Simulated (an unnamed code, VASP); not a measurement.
# One calculation of ZrTaN, two programs

INCAR

```
ALGO = Normal
EDIFF = 1E-6
EDIFFG = -0.04
ENCUT = 600
GGA = PE
IBRION = 2
ISIF = 3
ISMEAR = 0
LASPH = T
LCHARG = F
LREAL = F
LWAVE = F
NELM = 60
NSW = 90
PREC = Accurate
SIGMA = 0.1
```

KPOINTS

```
k-points
0
Gamma
  6 6 4
```

File POSCAR:

```
ZrTaN
1.0
    3.5123314200      0.0000000000      0.0000000000
    0.0000000000      3.5123314200      0.0000000000
    0.0000000000      0.0000000000      6.6100430400
Zr Ta N
2 2 2
Direct
    0.0000000000      0.0000000000      0.7500000000
    0.0000000000      0.0000000000      0.2500000000
    0.5000000000      0.5000000000      0.0000000000
    0.5000000000      0.5000000000      0.5000000000
    0.5000000000      0.0000000000      0.5000000000
    0.0000000000      0.5000000000      0.0000000000
```

Input for the unnamed code:

```yaml
crystal:
  lattice:
    - [3.51233142, 0.0, 0.0]
    - [0.0, 3.51233142, 0.0]
    - [0.0, 0.0, 6.61004304]
  atoms:
    - { symbol: Zr, position: [0.0, 0.0, 0.75] }
    - { symbol: Zr, position: [0.0, 0.0, 0.25] }
    - { symbol: Ta, position: [0.5, 0.5, 0.0] }
    - { symbol: Ta, position: [0.5, 0.5, 0.5] }
    - { symbol: "N", position: [0.5, 0.0, 0.5] }
    - { symbol: "N", position: [0.0, 0.5, 0.0] }
basis:
  ecutwfc: 420
kpoints:
  mp_grid: { grid: [6, 6, 4] }
hamiltonian:
  xc: pbe
scf:
  occupations: { method: gaussian, width: 0.1 }
  lower_state_search: "off"
output:
  forces: true
  stress: true
  eigenvalues: true
relax:
  adjacent_minimum: "off"
  f_tol: 0.04
  max_steps: 70
  cell: { stress_tol: 0.4 }
```

Change from the starting cell: species swapped into the HoCoC type (P4_2/mmc, No. 131).

Alike in both runs: task relaxation of cell and atoms; functional PBE; k mesh 6 × 6 × 4; occupations gaussian, width 0.1 eV; no spin polarisation.

```csv
,VASP,unnamed code
version,VASP 6.6.1,unnamed code
potentials or method,"VASP PAW PBE potentials, release 64 (Zr_sv, Ta_pv, N)","scalar-relativistic, plane waves, PAW"
plane-wave cutoff (eV),600,420
valence electrons in the cell,56,60
```

The unnamed code gave:

* gap on the k mesh at the Fermi level, each at its own relaxed structure (eV): none
* relaxed volume (Å³/atom): 16.10
* relaxed length of the cell vector where the two differ most in proportion (Å): 3.906

Estimate VASP's values.

gap on the k mesh at the Fermi level, each at its own relaxed structure (eV): none; relaxed volume (Å³/atom): 16.13; relaxed length of the cell vector where the two differ most in proportion (Å): 3.910.

A gap of «none» marks a metal or a gap that the smearing closes. VASP's potentials hold 56 valence electrons a cell and the unnamed code's 60, so a difference there can come from the potentials and not from the codes.

Spin-orbit coupling is off throughout. Noted on VASP's run: the volume moved by over 15 %.

Run times:

- unnamed code: 59 s of wall time on 1 thread of an Arm Neoverse V1, started by `dft run input.yaml --threads 1 --pin off --max-ram 2560MiB --backend cpu --events-out ev --progress --plain --runs-dir out`.

Each run was timed once on a shared host, so it is rough. The unnamed code's time covers its whole relaxation, of 9 steps. The unnamed code was a development build.
